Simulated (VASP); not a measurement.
Set up this calculation in VASP 6.6.1, as the native input.

```
Task                   : single point
Functional             : PBE
Dispersion             : D3(BJ)
Potentials or basis    : VASP PAW PBE potentials, release 64 (Ge_d)
Cutoff                 : 520 eV
k mesh                 : 9 × 9 × 1
Occupations            : gaussian, width 0.1 eV
Spin                   : no spin polarisation
Dipole correction      : yes
Further INCAR settings : ALGO = Normal; EDIFF = 1e-06; NBANDS = 36
```

The structure of Ge lies in POSCAR:

```
Ge
1.0
    4.0226895460      0.0000000000      0.0000000000
   -2.0113447730      3.4837513384      0.0000000000
    0.0000000000      0.0000000000     18.8685220369
Ge
4
Direct
    0.3333333333      0.6666666667      0.2747571330
    0.6666666667      0.3333333333      0.2384924474
    0.1111111111      0.8888888889      0.4965159443
    0.4444444444      0.5555555556      0.4602512588
```

This cell differs from its parent crystal: layers slid over each other.

These files were run (other wordings do the same):

INCAR

```
PREC = Accurate
ENCUT = 520
EDIFF = 1E-6
ISMEAR = 0
SIGMA = 0.1
LREAL = F
LASPH = T
NELM = 60
ALGO = Normal
ISIF = 2
LWAVE = F
LCHARG = T
LDIPOL = T
IDIPOL = 3
DIPOL = 0.5 0.5 0.368
GGA = PE
IVDW = 12
LELF = T
LVHAR = T
LVACPOTAV = T
NBANDS = 36
```

KPOINTS

```
regular mesh
0
Gamma
  9 9 1
```

Potentials or basis: VASP PAW PBE potentials, release 64 (Ge_d).

Launch:

```console
$ cat potpaw_PBE.64/Ge_d/POTCAR > POTCAR
$ mpirun -np 1 vasp_std > vasp.out
```

Results of the run:

```yaml
Largest_force: 0.370 eV/Å
Band_gap_on_the_k_mesh: 0.30 eV
Dispersion_energy_per_atom: -0.212 eV
```

Caveat: the cell differs from its parent crystal (layers slid over each other).

Wall time 4.1 min on 1 thread of Intel(R) Xeon(R) Platinum 8488C (Sapphire Rapids), on a shared host, peak memory 0.44 GiB.
